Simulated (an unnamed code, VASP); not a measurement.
Si2Br3 in VASP and in the unnamed code

The input INCAR:

```
PREC = Accurate ; ENCUT = 520
EDIFF = 1E-6 ; ISMEAR = 0
SIGMA = 0.1 ; LREAL = F
LASPH = T ; NELM = 100
ALGO = Normal ; ISIF = 2
LWAVE = F ; LCHARG = F
GGA = PE ; NBANDS = 22
```

KPOINTS

```
Automatic mesh
0
Gamma
  6 6 6
```

File POSCAR:

```
Si2Br3
1.0
    1.9573889240      1.1300990222      9.0734905595
   -1.9573889240      1.1300990222      9.0734905595
    0.0000000000     -2.2601980444      9.0734905595
Si Br
2 3
Direct
    0.4000000000      0.4000000000      0.4000000000
    0.6000000000      0.6000000000      0.6000000000
    0.0000000000      0.0000000000      0.0000000000
    0.2095000000      0.2095000000      0.2095000000
    0.7905000000      0.7905000000      0.7905000000
```

Input for the unnamed code:

```yaml
crystal:
  lattice:
    - [1.957388924, 1.1300990222, 9.0734905595]
    - [-1.957388924, 1.1300990222, 9.0734905595]
    - [0.0, -2.2601980444, 9.0734905595]
  atoms:
    - { symbol: Si, position: [0.4, 0.4, 0.4] }
    - { symbol: Si, position: [0.6, 0.6, 0.6] }
    - { symbol: Br, position: [0.0, 0.0, 0.0] }
    - { symbol: Br, position: [0.2095, 0.2095, 0.2095] }
    - { symbol: Br, position: [0.7905, 0.7905, 0.7905] }
basis:
  ecutwfc: 420
kpoints:
  mp_grid: { grid: [6, 6, 6] }
hamiltonian:
  xc: pbe
scf:
  occupations: { method: gaussian, width: 0.1 }
  lower_state_search: "off"
output:
  forces: true
  stress: true
  eigenvalues: true
```

Alike in both runs: task single point; functional PBE; k mesh 6 × 6 × 6; occupations gaussian, width 0.1 eV; no spin polarisation.

```csv
,VASP,unnamed code
version,VASP 6.6.1,unnamed code
potentials or method,"VASP PAW PBE potentials, release 64 (Si, Br)","scalar-relativistic, plane waves, PAW"
plane-wave cutoff (eV),520,420
valence electrons in the cell,29,29
```

```csv
,VASP,unnamed code,unnamed code less VASP
gap on the k mesh at the Fermi level (eV),none,none,-
pressure (GPa),4.3,4.3,0.00
"traceless stress, the component that is largest in VASP (GPa)",1.77,1.77,0.000
rms of the force components (eV/Å),0.239,0.239,-0.0001
```

Atom by atom the forces differ by 0.000 eV/Å (rms over components). A gap of «none» marks a metal or a gap that the smearing closes.

Cost of the runs:

|  | VASP | unnamed code |
| --- | --- | --- |
| wall time | not given | 2.3 s |
| run on | 1 core | 1 thread |
| processor | AMD EPYC 9R45 (Zen 5) | Intel Xeon 6975P-C (Granite Rapids) |
| launch command | `mpirun -np 1 vasp_std > vasp.out` | `dft run input.yaml --threads 1 --pin off --max-ram 2560MiB --backend cpu --events-out ev --progress --plain --runs-dir out` |

Each time is that of a single run on a shared host, so it is rough. A run may also have computed things that aren't shown. The unnamed code was a development build. These times show the scale of the cost.
